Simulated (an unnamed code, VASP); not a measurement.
# One calculation of HfO2, two programs

```
Hf O
1.0
     3.61865    0.00000    0.00000
     0.00000    3.61865    0.00000
     0.00000    0.00000    5.10990
Hf O
2 4
Direct
  0.00000 0.00000 0.00000
  0.50000 0.50000 0.50000
  0.00000 0.50000 0.31452
  0.50000 0.00000 0.68548
  0.00000 0.50000 0.68548
  0.50000 0.00000 0.31452
```

Alike in both runs: task relaxation of cell and atoms; functional PBE; k mesh 6 × 6 × 4; occupations gaussian, width 0.1 eV; no spin polarisation.

|  | VASP | unnamed code |
| --- | --- | --- |
| version | VASP 6.6.1 | unnamed code |
| potentials or method | VASP PAW PBE potentials, release 64 (Hf_pv, O) | scalar-relativistic, plane waves, PAW |
| plane-wave cutoff (eV) | 600 | 420 |
| valence electrons in the cell | 44 | 76 |

|  | VASP | unnamed code | unnamed code less VASP |
| --- | --- | --- | --- |
| gap on the k mesh at the Fermi level, each at its own relaxed structure (eV) | 3.79 | 3.75 | -0.045 |
| relaxed volume (Å³/atom) | 10.87 | 11.04 | +0.163 |
| relaxed length of the cell vector where the two differ most in proportion (Å) | 3.586 | 3.604 | +0.0185 |

VASP's potentials hold 44 valence electrons a cell and the unnamed code's 76, so a difference there can come from the potentials and not from the codes.

Spin-orbit coupling is off throughout.

Run times:

- unnamed code: 71 s of wall time on 1 thread of an Arm Neoverse N1, started by `dft run input.yaml --threads 1 --pin off --max-ram 2560MiB --backend cpu --events-out ev --progress --plain --runs-dir out`.

Each run was timed once on a host shared with other jobs, which can slow it. The unnamed code's time covers its whole relaxation, of 6 steps. The unnamed code was a development build. These times show the scale of the cost.
